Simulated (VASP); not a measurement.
# CdS (I-4m2) in VASP: a series of runs

Runs on CdS. Level: PBE. Tasks: single point.

All numbers are computed with VASP 6.6.1; they aren't measurements. Logs are shortened: lines on timing, memory, paths and dates and some standing lists are left out, and cuts for length are marked.

## (1) The cell of the first run

It takes space group I-4m2 (No. 119, tetragonal). Conventional cell: a = 4.233 Å, b = 4.233 Å, c = 5.891 Å, α = 90.00°, β = 90.00°, γ = 90.00°. Within 3.4 Å of Cd (site symmetry -4m2) lie 4 S at 2.58 Å. S (site symmetry -4m2) has 4 Cd at 2.58 Å within 3.4 Å.

## (2) Single point, PBE (strained cell)

File INCAR:

```
PREC     = Accurate       # precision mode
ENCUT    = 500            # plane-wave cutoff, eV
EDIFF    = 1E-6           # SCF threshold, eV
ISMEAR   = 0              # smearing method
SIGMA    = 0.02           # smearing width, eV
LREAL    = False          # projectors in reciprocal space
LASPH    = True           # aspherical terms in the spheres
NELM     = 120            # most SCF steps
ALGO     = Normal         # electronic algorithm
ISIF     = 2              # what is computed and relaxed
LWAVE    = False          # write WAVECAR
LCHARG   = False          # write CHGCAR
GGA      = PE             # functional
NBANDS   = 16             # bands
GGA_COMPAT= False
```

File KPOINTS:

```
Automatic mesh
0
Gamma
  8 8 8
```

File POSCAR:

```
CdS
1.0
    0.0000000000      2.9930180601      2.9456039126
    2.9930180601      0.0000000000      2.9456039126
    2.9930180601      2.9930180601      0.0000000000
Cd S
1 1
Direct
    0.0000000000      0.0000000000      0.0000000000
    0.2500000000      0.2500000000      0.2500000000
```

Potentials or basis: VASP PAW PBE potentials, release 64 (Cd, S).

The run is started by

```
> cat potpaw_PBE.64/Cd/POTCAR potpaw_PBE.64/S/POTCAR > POTCAR
> mpirun -np 1 vasp_std > vasp.out
```

OUTCAR:

```text
PREC = Accurate
   ENCUT = 500
   EDIFF = 1E-6
   ISMEAR = 0
   LREAL = False
   LASPH = True
   NELM = 120
   ISIF = 2
   GGA = PE

 ion  position               nearest neighbor table
   1  0.000  0.000  0.000-   2 2.58   2 2.58   2 2.58   2 2.58
   2  0.250  0.250  0.250-   1 2.58   1 2.58   1 2.58   1 2.58

  LATTYP: Found a body centered tetragonal cell.
 ALAT       =     4.2327667330
 C/A-ratio  =     1.3918101792

  Lattice vectors:

 A1 = (   0.0000000000,  -2.9930180601,  -2.9456039126)
 A2 = (   0.0000000000,   2.9930180601,  -2.9456039126)
 A3 = (   2.9930180601,   0.0000000000,   2.9456039126)

Analysis of symmetry for initial positions (statically):
=====================================================================
 Subroutine PRICEL returns:
 Original cell was already a primitive cell.

 Routine SETGRP: Setting up the symmetry group for a
 body centered tetragonal supercell.

 Subroutine GETGRP returns: Found  8 space group operations
 (whereof  8 operations were pure point group operations)
 out of a pool of 16 trial point group operations.

The static configuration has the point symmetry D_2d.

Analysis of symmetry for dynamics (positions and initial velocities):
=====================================================================
 Subroutine PRICEL returns:
 Original cell was already a primitive cell.

 Routine SETGRP: Setting up the symmetry group for a
 body centered tetragonal supercell.

 Subroutine GETGRP returns: Found  8 space group operations
 (whereof  8 operations were pure point group operations)
 out of a pool of 16 trial point group operations.

The dynamic configuration has the point symmetry D_2d.

 Subroutine INISYM returns: Found  8 space group operations
 (whereof  8 operations are pure point group operations),
 and found     1 'primitive' translations

----------------------------------------------------------------------------------------

                                     Primitive cell

  volume of cell :      52.7744

  direct lattice vectors                    reciprocal lattice vectors
     0.000000000  2.993018060  2.945603913    -0.167055457  0.167055457  0.169744478
     2.993018060  0.000000000  2.945603913     0.167055457 -0.167055457  0.169744478
     2.993018060  2.993018060  0.000000000     0.167055457  0.167055457 -0.169744478

  length of vectors
     4.199373705  4.199373705  4.232766733     0.290909332  0.290909332  0.290909332

  position of ions in fractional coordinates (direct lattice)
     0.000000000  0.000000000  0.000000000
     0.250000000  0.250000000  0.250000000

  ion indices of the primitive-cell ions
   primitive index   ion index
                 1           1
                 2           2

----------------------------------------------------------------------------------------

 KPOINTS: Automatic mesh

Automatic generation of k-mesh.
 Grid dimensions read from file:
 generate k-points for:    8    8    8

 Generating k-lattice:

  Cartesian coordinates                     Fractional coordinates (reciprocal lattice)
    -0.020881932  0.020881932  0.021218060     0.125000000 -0.000000000  0.000000000
     0.020881932 -0.020881932  0.021218060    -0.000000000  0.125000000  0.000000000
     0.020881932  0.020881932 -0.021218060     0.000000000  0.000000000  0.125000000

  Length of vectors
     0.036363666  0.036363666  0.036363666

  Shift w.r.t. Gamma in fractional coordinates (k-lattice)
     0.000000000  0.000000000  0.000000000

 Subroutine IBZKPT returns following result:
 ===========================================

 Found     59 irreducible k-points:

 Following reciprocal coordinates:
            Coordinates               Weight
  0.000000  0.000000  0.000000      1.000000
  0.125000 -0.000000  0.000000      8.000000
  0.250000 -0.000000  0.000000      8.000000
  0.375000  0.000000  0.000000      8.000000
  0.500000 -0.000000  0.000000      4.000000
  0.125000  0.125000  0.000000      2.000000
[... 16 lines left out ...]
  0.250000  0.000000  0.125000     16.000000
  0.375000 -0.000000  0.125000     16.000000
 [... further k-points ...]
   k-points           NKPTS =     59   k-points in BZ     NKDIM =     59   number of bands    NBANDS=     16
   number of dos      NEDOS =    301   number of ions     NIONS =      2
   total plane-waves  NPLWV =  32768
   dimension x,y,z NGX =    32 NGY =   32 NGZ =   32
   dimension x,y,z NGXF=    64 NGYF=   64 NGZF=   64
   ions per type =               1   1
   NGX,Y,Z   is equivalent  to a cutoff of  12.67, 12.67, 12.57 a.u.
   NGXF,Y,Z  is equivalent  to a cutoff of  25.34, 25.34, 25.14 a.u.
 SYSTEM =  unknown system
   PREC   = accura    normal or accurate (medium, high low for compatibility)
   ISTART =      0    job   : 0-new  1-cont  2-samecut
   ICHARG =      2    charge: 1-file 2-atom 10-const
   ISPIN  =      1    spin polarized calculation?
   LNONCOLLINEAR =      F non collinear calculations
   LSORBIT =      F    spin-orbit coupling
   LASPH  =      T    aspherical Exc in radial PAW
   ENCUT  =  500.0 eV  36.75 Ry    6.06 a.u.   7.66  7.66  7.72*2*pi/ulx,y,z
   NELM   =    120;   NELMIN=  2; NELMDL= -5     # of ELM steps
   EDIFF  = 0.1E-05   stopping-criterion for ELM
   LREAL  =      F    real-space projection
   EDIFFG = 0.1E-04   stopping-criterion for IOM
   NSW    =      0    number of steps for IOM
   IBRION =     -1    ionic relax: 0-MD 1-quasi-New 2-CG
   NFREE  =      0    steps in history (QN), initial steepest desc. (CG)
   ISIF   =      2    stress and relaxation
   ISYM   =      2    0-nonsym 1-usesym 2-fastsym
   POTIM  = 0.5000    time-step for ionic-motion
   TEBEG  =    0.0;   TEEND  =   0.0 temperature during run
   PSTRESS=    0.0 pullay stress
   NELECT =      18.0000    total number of electrons
   NUPDOWN=      -1.0000    fix difference up-down
   EMIN   =  10.00;   EMAX   =-10.00  energy-range for DOS
   EFERMI =   0.00;   METHOD = LEGACY
   ISMEAR =     0;   SIGMA  =   0.02  broadening in eV -4-tet -1-fermi 0-gaus
   EFERMI_NEDOS =   21; number of points for ismear=-14 and -15
   IALGO  =     38    algorithm
   IMIX   =      4    mixing-type and parameters
     AMIX     =   0.40;   BMIX     =  1.00
     AMIX_MAG =   1.60;   BMIX_MAG =  1.00
  volume/ion in A,a.u.               =      26.39       178.07
  Fermi-wavevector in a.u.,A,eV,Ry     =   1.143821  2.161508 17.800856  1.308326
  Thomas-Fermi vector in A             =   2.280515
   LORBIT       =      0    0 simple, 1 ext, 2 COOP (PROOUT), +10 PAW based schemes
   GGA     = PE    functional components
   LHFCALC =     F    Hartree Fock is set to
   AEXX    =    0.0000 exact exchange contribution
   IVDW    =     0    specifies the selected vdW correction
   LEPSILON=     F    determine dielectric tensor
   LRPA    =     F    only Hartree local field effects (RPA)
 non-spin polarized calculation
 Gauss-broadening in eV      SIGMA  =   0.02
  energy-cutoff  :      500.00
  volume of cell :       52.77
 maximum number of plane-waves:      1355
   NGX = 15   NGY = 15   NGZ = 15

 number of electron      17.9999997 magnetization

 Free energy of the ion-electron system (eV)
  ---------------------------------------------------
  ext. energy  EPLUGINS =         0.00000000
  ---------------------------------------------------
  free energy    TOTEN  =        -6.14629552 eV

  energy without entropy =       -6.14629552  energy(sigma->0) =       -6.14629552

 E-fermi :   0.9582     XC(G=0):  -8.8643

 val. band max:        0.8355689259   @ k =   0.0000   0.0000   0.0000
 cond. band min:       1.8173694155   @ k =   0.0000   0.0000   0.0000
 fundamental gap:      0.9818004896
 Fermi energy:         0.9581823808

 k-point     1 :       0.0000    0.0000    0.0000
  band No.  band energies     occupation
      1     -11.2039      2.00000
      2      -6.7232      2.00000
      3      -6.7232      2.00000
      4      -6.7145      2.00000
      5      -6.3227      2.00000
      6      -6.3183      2.00000
[... 8 lines left out ...]
     15      12.0839      0.00000
     16      12.2933      0.00000

 k-point     2 :       0.1250   -0.0000    0.0000
  band No.  band energies     occupation
      1     -11.1498      2.00000
      2      -6.7042      2.00000
      3      -6.6988      2.00000
      4      -6.6689      2.00000
      5      -6.3229      2.00000
      6      -6.3195      2.00000
[... 8 lines left out ...]
     15      11.6847      0.00000
     16      12.5420      0.00000

 k-point     3 :       0.2500   -0.0000    0.0000
  band No.  band energies     occupation
      1     -11.0187      2.00000
      2      -6.6635      2.00000
      3      -6.6568      2.00000
      4      -6.4943      2.00000
      5      -6.3166      2.00000
      6      -6.3164      2.00000
[... 8 lines left out ...]
     15      11.4055      0.00000
     16      11.9971      0.00000

 k-point     4 :       0.3750    0.0000    0.0000
  band No.  band energies     occupation
      1     -10.8877      2.00000
      2      -6.6325      2.00000
      3      -6.6242      2.00000
      4      -6.3027      2.00000
      5      -6.2979      2.00000
      6      -6.1926      2.00000
[... 8 lines left out ...]
     15      12.1882      0.00000
     16      12.2052      0.00000

 k-point     5 :       0.5000   -0.0000    0.0000
  band No.  band energies     occupation
      1     -10.8339      2.00000
      2      -6.6231      2.00000
      3      -6.6140      2.00000
      4      -6.2923      2.00000
      5      -6.2859      2.00000
      6      -5.9925      2.00000
[... 8 lines left out ...]
     15      13.1637      0.00000
     16      13.2568      0.00000

 k-point     6 :       0.1250    0.1250    0.0000
  band No.  band energies     occupation
      1     -11.1308      2.00000
      2      -6.6857      2.00000
      3      -6.6857      2.00000
      4      -6.6715      2.00000
      5      -6.3306      2.00000
      6      -6.3116      2.00000
[... 8 lines left out ...]
     15      12.1979      0.00000
     16      13.1231      0.00000
[... 267 lines left out ...]
 k-point    21 :       0.5000    0.5000    0.0000
  band No.  band energies     occupation
      1     -10.7151      2.00000
      2      -6.5321      2.00000
      3      -6.4295      2.00000
      4      -6.4295      2.00000
      5      -6.2463      2.00000
      6      -5.9137      2.00000
[... 8 lines left out ...]
     15      13.1082      0.00000
     16      14.1161      0.00000

 k-point    22 :       0.1250    0.0000    0.1250
  band No.  band energies     occupation
      1     -11.1324      2.00000
      2      -6.6857      2.00000
      3      -6.6793      2.00000
      4      -6.6772      2.00000
      5      -6.3349      2.00000
      6      -6.3092      2.00000
[... 8 lines left out ...]
     15      12.3308      0.00000
     16      13.0614      0.00000

 k-point    23 :       0.2500    0.0000    0.1250
  band No.  band energies     occupation
      1     -11.0277      2.00000
      2      -6.6570      2.00000
      3      -6.6366      2.00000
      4      -6.5509      2.00000
      5      -6.3368      2.00000
      6      -6.2994      2.00000
[... 8 lines left out ...]
     15      12.1978      0.00000
     16      13.3315      0.00000

 k-point    24 :       0.3750   -0.0000    0.1250
  band No.  band energies     occupation
      1     -10.8972      2.00000
      2      -6.6259      2.00000
      3      -6.5993      2.00000
      4      -6.3706      2.00000
      5      -6.2889      2.00000
      6      -6.2347      2.00000
[... 8 lines left out ...]
     15      12.6356      0.00000
     16      12.8240      0.00000

 [... further k-points ...]

------------------------ aborting loop because EDIFF is reached ----------------------------------------

  FORCE on cell =-STRESS in cart. coord.  units (eV):
  Direction    XX          YY          ZZ          XY          YZ          ZX
  --------------------------------------------------------------------------------------
  -------------------------------------------------------------------------------------
  Total       -0.1889619     -0.1889619     -0.0863427      0.0000000      0.0000000      0.0000000
  in kB       -5.7366949     -5.7366949     -2.6212786      0.0000000      0.0000000      0.0000000
  external PRESSURE =      -4.6982228 kB  Pullay stress =       0.0000000 kB

 VOLUME and BASIS-vectors are now :
 -----------------------------------------------------------------------------
  energy-cutoff  :      500.00
  volume of cell :       52.77
      direct lattice vectors                 reciprocal lattice vectors
     0.000000000  2.993018060  2.945603913    -0.167055457  0.167055457  0.169744478
     2.993018060  0.000000000  2.945603913     0.167055457 -0.167055457  0.169744478
     2.993018060  2.993018060  0.000000000     0.167055457  0.167055457 -0.169744478

 POSITION                                       TOTAL-FORCE (eV/Angst)
 -----------------------------------------------------------------------------------
      0.00000      0.00000      0.00000        -0.000000     -0.000000     -0.000000
      1.49651      1.49651      1.47280         0.000000      0.000000      0.000000
 -----------------------------------------------------------------------------------
    total drift:                               -0.000000     -0.000000      0.000000

  FREE ENERGIE OF THE ION-ELECTRON SYSTEM (eV)
  ---------------------------------------------------
  free  energy   TOTEN  =        -6.1462955222 eV

  energy  without entropy=       -6.1462955222  energy(sigma->0) =       -6.14629552
```

Run time: 92 s. Hardware: 1 thread of AMD EPYC 7R13, shared host; peak memory 0.17 GiB.

What came out:

| Quantity | Value |
| --- | --- |
| Free energy | -6.1463 eV |
| Pressure | -0.5 GPa |
| Band gap on the k mesh | 0.98 eV |

Levels at points of the mesh, in eV from the valence-band top:
| k point | band 7 | band 8 | band 9 | band 10 | band 11 | band 12 |
| --- | --- | --- | --- | --- | --- | --- |
| (0.00, 0.00, 0.00) | -0.04 | -0.04 | 0.00 | 0.98 | 6.52 | 6.52 |
| (0.50, 0.00, 0.00) | -4.07 | -0.73 | -0.67 | 2.88 | 6.91 | 7.03 |
| (0.50, 0.50, 0.00) | -3.66 | -1.74 | -1.74 | 3.59 | 4.14 | 9.05 |
| (0.50, 0.00, 0.50) | -3.75 | -1.69 | -1.67 | 3.64 | 4.27 | 8.90 |

Caveat: the cell differs from its parent crystal (strained cell).

## (3) Single point, PBE (strained cell)

File INCAR:

```
ALGO = Normal ; EDIFF = 1E-6
ENCUT = 500 ; GGA = PE
GGA_COMPAT = F ; ISIF = 2
ISMEAR = 0 ; LASPH = T
LCHARG = F ; LREAL = F
LWAVE = F ; NBANDS = 16
NELM = 120 ; PREC = Accurate
SIGMA = 0.02
```

File KPOINTS:

```
k-points
0
Gamma
  8 8 8
```

File POSCAR:

```
CdS
1.0
    0.0000000000      2.9930180601      2.9356813762
    2.9930180601      0.0000000000      2.9356813762
    2.9930180601      2.9930180601      0.0000000000
Cd S
1 1
Direct
    0.0000000000      0.0000000000      0.0000000000
    0.2500000000      0.2500000000      0.2500000000
```

Potentials or basis: VASP PAW PBE potentials, release 64 (Cd, S).

The run is started by

```
> cat potpaw_PBE.64/Cd/POTCAR potpaw_PBE.64/S/POTCAR > POTCAR
> mpirun -np 1 vasp_std > vasp.out
```

Run time: 89 s. Hardware: 1 thread of AMD EPYC 7R13, shared host; peak memory 0.17 GiB.

The run converged. Its results:

```
Free energy            : -6.1464 eV
Pressure               : -0.3 GPa
Band gap on the k mesh : 0.98 eV
```

Stress tensor (GPa, compression positive):
```
-0.42  0.00  0.00
 0.00 -0.42  0.00
 0.00  0.00 -0.05
```

Levels at points of the mesh, in eV from the valence-band top:
```
           k point  band 7  band 8  band 9  band 10  band 11  band 12
(0.00, 0.00, 0.00)   -0.05   -0.05    0.00     0.98     6.52     6.52
(0.50, 0.00, 0.00)   -4.09   -0.74   -0.67     2.88     6.90     7.04
(0.50, 0.50, 0.00)   -3.66   -1.77   -1.77     3.57     4.13     9.08
(0.50, 0.00, 0.50)   -3.77   -1.71   -1.68     3.63     4.28     8.90
```

Caveat: the cell differs from its parent crystal (strained cell).

## (4) Single point, PBE (strained cell)

File INCAR:

```
SYSTEM = CdS
ALGO     = Normal         ! electronic algorithm
EDIFF    = 1E-6           ! SCF threshold, eV
ENCUT    = 500            ! plane-wave cutoff, eV
GGA      = PE             ! functional
GGA_COMPAT= .False.      
ISIF     = 2              ! what is computed and relaxed
ISMEAR   = 0              ! smearing method
LASPH    = .True.         ! aspherical terms in the spheres
LCHARG   = .False.        ! write CHGCAR
LREAL    = .False.        ! projectors in reciprocal space
LWAVE    = .False.        ! write WAVECAR
NBANDS   = 16             ! bands
NELM     = 120            ! most SCF steps
PREC     = Accurate       ! precision mode
SIGMA    = 0.02           ! smearing width, eV
```

File KPOINTS:

```
k-points
0
Gamma
  8 8 8
  0 0 0
```

File POSCAR:

```
CdS
1.0
    0.0000000000      2.9930180601      2.9216550243
    2.9930180601      0.0000000000      2.9216550243
    2.9930180601      2.9930180601      0.0000000000
Cd S
1 1
Direct
    0.0000000000      0.0000000000      0.0000000000
    0.2500000000      0.2500000000      0.2500000000
```

The run is started by

```
> cat potpaw_PBE.64/Cd/POTCAR potpaw_PBE.64/S/POTCAR > POTCAR
> mpirun -np 1 vasp_std > vasp.out
```

Wall time 88 s (1 thread of AMD EPYC 7R13, shared host); peak memory 0.17 GiB.

The run converged. Its results:

* Free energy: -6.1462 eV
* Pressure: -0.1 GPa
* Band gap on the k mesh: 0.98 eV

Stress tensor (GPa, compression positive):
```
-0.20  0.00  0.00
 0.00 -0.20  0.00
 0.00  0.00  0.25
```

Levels at points of the mesh, in eV from the valence-band top:
```tsv
k point	band 5	band 6	band 7	band 8	band 9	band 10	band 11	band 12	band 13	band 14
(0.00, 0.00, 0.00)	-7.19	-7.18	-0.07	-0.07	0.00	0.98	6.51	6.51	6.51	11.09
(0.50, 0.00, 0.00)	-7.15	-6.85	-4.13	-0.77	-0.68	2.88	6.87	7.05	7.28	10.87
(0.50, 0.50, 0.00)	-7.11	-6.76	-3.67	-1.80	-1.80	3.55	4.10	9.12	10.38	10.38
(0.50, 0.00, 0.50)	-7.11	-6.80	-3.81	-1.73	-1.69	3.62	4.30	8.89	10.30	10.55
```

Caveat: the cell differs from its parent crystal (strained cell).

## (5) The runs side by side

```csv
cell,gap on the mesh (eV),pressure (GPa)
"a = 4.199, b = 4.199, c = 4.233 Å, angles 59.7, 59.7, 60.5°, 2 atoms",0.98,-0.5
"a = 4.192, b = 4.192, c = 4.233 Å, angles 59.7, 59.7, 60.6°, 2 atoms",0.98,-0.3
"a = 4.183, b = 4.183, c = 4.233 Å, angles 59.6, 59.6, 60.8°, 2 atoms",0.98,-0.1
```

Alike in all rows: task single point; level PBE; potentials or basis VASP PAW PBE potentials, release 64 (Cd, S); no spin polarisation; k mesh 8 × 8 × 8; cutoff (eV) 500; smearing gaussian 0.02 eV.

Absolute energies hang on the potentials; compare differences alone.
